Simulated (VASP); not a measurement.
Here is a VASP 6.6.1 calculation.

The input POSCAR:

```
Sc5WS2
1.0
    3.1699852763      0.0000000000      0.0000000000
   -1.5849926381      2.7452877789      0.0000000000
    0.0000000000      0.0000000000     30.3819366057
Sc S W
5 2 1
Direct
    0.3333333333      0.6666666667      0.2304000594
    0.6666666667      0.3333333333      0.3174080046
    0.3333333333      0.6666666667      0.4062857810
    0.6666666667      0.3333333333      0.4936222506
    0.3333333333      0.6666666667      0.5795905581
    0.3333333333      0.6666666667      0.6666045628
    0.3333333333      0.6666666667      0.7706749758
    0.6666666667      0.3333333333      0.7193670534
```

The input INCAR.step1:

```
SYSTEM = Sc5WS2
PREC     = Accurate       ! precision mode
ENCUT    = 440            ! plane-wave cutoff, eV
ISMEAR   = 1              ! smearing method
SIGMA    = 0.1            ! smearing width, eV
LREAL    = .False.        ! projectors in reciprocal space
LASPH    = .True.         ! aspherical terms in the spheres
NELM     = 120            ! most SCF steps
LDIPOL   = .True.       
IDIPOL   = 3            
DIPOL    = 0.5 0.5 0.523
NBANDS   = 50             ! bands
GGA      = PE             ! functional
ALGO     = Normal         ! electronic algorithm
EDIFF    = 1E-5           ! SCF threshold, eV
LWAVE    = .True.         ! write WAVECAR
LCHARG   = .False.        ! write CHGCAR
GGA_COMPAT= .False.      
NELMDL   = -8
```

File INCAR.step2:

```
SYSTEM = Sc5WS2
PREC     = Accurate       ! precision mode
ENCUT    = 440            ! plane-wave cutoff, eV
EDIFF    = 1E-6           ! SCF threshold, eV
ISMEAR   = 1              ! smearing method
SIGMA    = 0.1            ! smearing width, eV
LREAL    = .False.        ! projectors in reciprocal space
LASPH    = .True.         ! aspherical terms in the spheres
NELM     = 120            ! most SCF steps
ALGO     = Normal         ! electronic algorithm
ISIF     = 2              ! what is computed and relaxed
LWAVE    = .False.        ! write WAVECAR
LCHARG   = .False.        ! write CHGCAR
LDIPOL   = .True.       
IDIPOL   = 3            
DIPOL    = 0.5 0.5 0.523
METAGGA  = R2SCAN         ! meta-GGA
LMIXTAU  = .True.       
LUSE_VDW = .True.       
IVDW_NL  = 2            
BPARAM   = 11.95        
CPARAM   = 0.0093       
NBANDS   = 50             ! bands
ISTART   = 1            
GGA_COMPAT= .False.
```

File KPOINTS:

```
regular mesh
0
Gamma
  10 10 1
  0 0 0
```

Potentials or basis: VASP PAW PBE potentials, release 64 (Sc_sv, S, W_sv).

The run is started by

```console
$ cat potpaw_PBE.64/Sc_sv/POTCAR potpaw_PBE.64/S/POTCAR potpaw_PBE.64/W_sv/POTCAR > POTCAR
$ cp INCAR.step1 INCAR
$ mpirun -np 1 vasp_std > vasp.out
$ cp INCAR.step2 INCAR
$ mpirun -np 1 vasp_std > vasp.out
```

Task: Estimate the band gap on the k mesh.

Result: Zero (an odd number of electrons rules out a gap without spin polarisation).

Task: Estimate the largest force.

Result: 0.073 eV/Å.

Forces on the atoms (eV/Å):
```
Sc   0.000  0.000 -0.073
Sc   0.000  0.000  0.028
Sc   0.000  0.000  0.001
Sc   0.000  0.000  0.010
Sc   0.000  0.000 -0.021
S    0.000  0.000  0.046
S    0.000  0.000  0.049
W    0.000  0.000 -0.041
```

Caveat: the PAW data sets were made with another functional, which shifts forces and pressure a little; spin-orbit coupling is left out, which moves the levels of the heavy elements.

Run time: the VASP run behind this (8 atoms in its input) needed 72 min of wall time on one MPI rank of Intel Xeon 8259CL. The host was shared with other jobs.
